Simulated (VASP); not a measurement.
# C (P6_3mc) in VASP: notebook

C is run at these levels: BLYP, PBE; tasks: single point.

All numbers are computed with VASP 6.6.1; they aren't measurements. Logs are shortened: lines on timing, memory, paths and dates and some standing lists are left out, and cuts for length are marked.

### Step 1. The cell of the first run

Symmetry: P6_3mc, No. 186, hexagonal system. The conventional cell has a = 2.470 Å, b = 2.470 Å, c = 6.790 Å, α = 90.00°, β = 90.00°, γ = 120.00°. C (site symmetry 3m) has 3 C at 1.43 Å within 1.9 Å. Within 1.9 Å of C (site symmetry 3m) lie 3 C at 1.43 Å.

### Step 2. Single point, BLYP

Input file INCAR:

```
PREC = Accurate ; ENCUT = 600
EDIFF = 1E-6 ; ISMEAR = -1
SIGMA = 0.1 ; LREAL = False
LASPH = True ; NELM = 120
ALGO = Normal ; ISIF = 2
LWAVE = False ; LCHARG = False
GGA = B5 ; ALDAX = 1.0
AGGAX = 1.0 ; AGGAC = 1.0
ALDAC = 0.0 ; NBANDS = 16
GGA_COMPAT = False
```

Input file KPOINTS:

```
Automatic mesh
0
Gamma
  11 11 4
```

Input file POSCAR:

```
C
1.0
    2.4700000000      0.0000000000      0.0000000000
   -1.2350000000      2.1390827473      0.0000000000
    0.0000000000      0.0000000000      6.7900000000
C
4
Direct
    0.0000000000      0.0000000000      0.0000000000
    0.0000000000      0.0000000000      0.5000000000
    0.3333333333      0.6666666667      0.0050000000
    0.6666666667      0.3333333333      0.5050000000
```

Potentials or basis: VASP PAW PBE potentials, release 64 (C).

The run is started by

```console
> cat potpaw_PBE.64/C/POTCAR > POTCAR
> mpirun -np 1 vasp_std > vasp.out
```

OUTCAR:

```text
PREC = Accurate
   ENCUT = 600
   EDIFF = 1E-6
   ISMEAR = -1
   LREAL = False
   LASPH = True
   NELM = 120
   ISIF = 2
   GGA = B5

 ion  position               nearest neighbor table
   1  0.000  0.000  0.000-   3 1.43   3 1.43   3 1.43
   2  0.000  0.000  0.500-   4 1.43   4 1.43   4 1.43
   3  0.333  0.667  0.005-   1 1.43   1 1.43   1 1.43
   4  0.667  0.333  0.505-   2 1.43   2 1.43   2 1.43

  LATTYP: Found a hexagonal cell.
 ALAT       =     2.4700000000
 C/A-ratio  =     2.7489878543

  Lattice vectors:

 A1 = (   2.4700000000,   0.0000000000,   0.0000000000)
 A2 = (  -1.2350000000,   2.1390827473,   0.0000000000)
 A3 = (   0.0000000000,   0.0000000000,   6.7900000000)

Analysis of symmetry for initial positions (statically):
=====================================================================
 Subroutine PRICEL returns:
 Original cell was already a primitive cell.

 Routine SETGRP: Setting up the symmetry group for a
 hexagonal supercell.

 Subroutine GETGRP returns: Found 12 space group operations
 (whereof  6 operations were pure point group operations)
 out of a pool of 24 trial point group operations.

The static configuration has the point symmetry C_3v.
 The point group associated with its full space group is C_6v.

Analysis of symmetry for dynamics (positions and initial velocities):
=====================================================================
 Subroutine PRICEL returns:
 Original cell was already a primitive cell.

 Routine SETGRP: Setting up the symmetry group for a
 hexagonal supercell.

 Subroutine GETGRP returns: Found 12 space group operations
 (whereof  6 operations were pure point group operations)
 out of a pool of 24 trial point group operations.

The dynamic configuration has the point symmetry C_3v.
 The point group associated with its full space group is C_6v.

 Subroutine INISYM returns: Found 12 space group operations
 (whereof  6 operations are pure point group operations),
 and found     1 'primitive' translations

----------------------------------------------------------------------------------------

                                     Primitive cell

[... 90 lines left out ...]
   LSORBIT =      F    spin-orbit coupling
   LASPH  =      T    aspherical Exc in radial PAW
   ENCUT  =  600.0 eV  44.10 Ry    6.64 a.u.   4.93  4.93 13.56*2*pi/ulx,y,z
   NELM   =    120;   NELMIN=  2; NELMDL= -5     # of ELM steps
   EDIFF  = 0.1E-05   stopping-criterion for ELM
   LREAL  =      F    real-space projection
   EDIFFG = 0.1E-04   stopping-criterion for IOM
   NSW    =      0    number of steps for IOM
   IBRION =     -1    ionic relax: 0-MD 1-quasi-New 2-CG
   NFREE  =      0    steps in history (QN), initial steepest desc. (CG)
   ISIF   =      2    stress and relaxation
   ISYM   =      2    0-nonsym 1-usesym 2-fastsym
   POTIM  = 0.5000    time-step for ionic-motion
   TEBEG  =    0.0;   TEEND  =   0.0 temperature during run
   PSTRESS=    0.0 pullay stress
   NELECT =      16.0000    total number of electrons
   NUPDOWN=      -1.0000    fix difference up-down
   EMIN   =  10.00;   EMAX   =-10.00  energy-range for DOS
   EFERMI =   0.00;   METHOD = LEGACY
   ISMEAR =    -1;   SIGMA  =   0.10  broadening in eV -4-tet -1-fermi 0-gaus
   EFERMI_NEDOS =   21; number of points for ismear=-14 and -15
   IALGO  =     38    algorithm
   IMIX   =      4    mixing-type and parameters
     AMIX     =   0.40;   BMIX     =  1.00
     AMIX_MAG =   1.60;   BMIX_MAG =  1.00
  volume/ion in A,a.u.               =       8.97        60.52
  Fermi-wavevector in a.u.,A,eV,Ry     =   1.250787  2.363645 21.285884  1.564468
  Thomas-Fermi vector in A             =   2.384765
   LORBIT       =      0    0 simple, 1 ext, 2 COOP (PROOUT), +10 PAW based schemes
   GGA     = B5    functional components
   LHFCALC =     F    Hartree Fock is set to
   AEXX    =    0.0000 exact exchange contribution
   IVDW    =     0    specifies the selected vdW correction
   LEPSILON=     F    determine dielectric tensor
   LRPA    =     F    only Hartree local field effects (RPA)
 non-spin polarized calculation
  energy-cutoff  :      600.00
  volume of cell :       35.88
 maximum number of plane-waves:      1226
 NGX is ok and might be reduce to    20

 number of electron      16.0000001 magnetization

 Free energy of the ion-electron system (eV)
  ---------------------------------------------------
  ext. energy  EPLUGINS =         0.00000000
  ---------------------------------------------------
  free energy    TOTEN  =       -34.56416692 eV

  energy without entropy =      -34.56389472  energy(sigma->0) =      -34.56403082

 E-fermi :   4.9646     XC(G=0):  -9.7562

 val. band max:        4.3752256205   @ k =   0.3636   0.2727   0.0000
 cond. band min:       5.6100555637   @ k =   0.3636   0.2727   0.0000
 fundamental gap:      1.2348299431
 Fermi energy:         4.9645883644

 k-point     1 :       0.0000    0.0000    0.0000
  band No.  band energies     occupation
      1     -14.5814      2.00000
      2     -14.3058      2.00000
      3      -3.4603      2.00000
      4      -1.5989      2.00000
      5       1.7560      2.00000
      6       1.7560      2.00000
[... 433 lines left out ...]
      3      -2.0304      2.00000
      4      -1.9850      2.00000
      5      -1.5979      2.00000
      6      -0.4828      2.00000
[... 8 lines left out ...]
     15      16.5852      0.00000
     16      16.7050      0.00000

 [... further k-points ...]

------------------------ aborting loop because EDIFF is reached ----------------------------------------

  FORCE on cell =-STRESS in cart. coord.  units (eV):
  Direction    XX          YY          ZZ          XY          YZ          ZX
  --------------------------------------------------------------------------------------
  -------------------------------------------------------------------------------------
  Total        0.2556401      0.2556401      0.9679891      0.0000000      0.0000000     -0.0000000
  in kB       11.4168235     11.4168235     43.2301512      0.0000000      0.0000000     -0.0000000
  external PRESSURE =      22.0212661 kB  Pullay stress =       0.0000000 kB

 VOLUME and BASIS-vectors are now :
 -----------------------------------------------------------------------------
  energy-cutoff  :      600.00
  volume of cell :       35.88
      direct lattice vectors                 reciprocal lattice vectors
     2.470000000  0.000000000  0.000000000     0.404858300  0.233745048  0.000000000
    -1.235000000  2.139082747  0.000000000     0.000000000  0.467490097  0.000000000
     0.000000000  0.000000000  6.790000000     0.000000000  0.000000000  0.147275405

 POSITION                                       TOTAL-FORCE (eV/Angst)
 -----------------------------------------------------------------------------------
      0.00000      0.00000      0.00000         0.000000     -0.000000      0.576076
      0.00000      0.00000      3.39500        -0.000000      0.000000      0.576076
     -0.00000      1.42606      0.03395        -0.000000      0.000000     -0.576076
      1.23500      0.71303      3.42895         0.000000     -0.000000     -0.576076
 -----------------------------------------------------------------------------------
    total drift:                                0.000000      0.000000      0.000026

  FREE ENERGIE OF THE ION-ELECTRON SYSTEM (eV)
  ---------------------------------------------------
  free  energy   TOTEN  =       -34.5641669173 eV

  energy  without entropy=      -34.5638947177  energy(sigma->0) =      -34.56403082
```

Run time: 33 s. Hardware: 1 thread of Intel Xeon (Emerald Rapids), shared host; peak memory 0.16 GiB.

What came out:

- Free energy: -34.5642 eV
- Pressure: 2.2 GPa
- Largest force: 0.576 eV/Å

Forces in eV/Å, atoms in the order of the input:
```
C    0.000  0.000  0.576
C    0.000  0.000  0.576
C    0.000  0.000 -0.576
C    0.000  0.000 -0.576
```

Caveat: this functional lacks dispersion, which binds layers or chains, so the pressure and a relaxed spacing across them are unreliable; the PAW data sets were made with another functional, which shifts forces and pressure a little.

### Step 3. Single point, PBE

Input file INCAR:

```
SYSTEM = C
PREC = Accurate ; ENCUT = 600
EDIFF = 1E-6 ; ISMEAR = -1
SIGMA = 0.1 ; LREAL = .FALSE.
LASPH = .TRUE. ; NELM = 120
ALGO = Normal ; ISIF = 2
LWAVE = .FALSE. ; LCHARG = .FALSE.
GGA = PE ; NBANDS = 16
GGA_COMPAT = .FALSE.
```

Input file KPOINTS:

```
regular mesh
0
G
  11 11 4
  0 0 0
```

POSCAR is that of step 2.

Potentials or basis: VASP PAW PBE potentials, release 64 (C).

The run is started by

```console
> cat potpaw_PBE.64/C/POTCAR > POTCAR
> mpirun -np 1 vasp_std > vasp.out
```

Run time: 29 s. Hardware: 1 thread of Intel Xeon 8481C, shared host; peak memory 0.16 GiB.

It converged, with:

| Item | Value |
| --- | --- |
| Free energy | -36.8462 eV |
| Pressure | -0.4 GPa |
| Largest force | 0.568 eV/Å |

Forces on the atoms (eV/Å):
```
C    0.000  0.000  0.568
C    0.000  0.000  0.568
C    0.000  0.000 -0.568
C    0.000  0.000 -0.568
```

Stress tensor (GPa, compression positive):
```
-1.90  0.00  0.00
 0.00 -1.90  0.00
 0.00  0.00  2.52
```

Caveat: this functional lacks dispersion, which binds layers or chains, so the pressure and a relaxed spacing across them are unreliable.
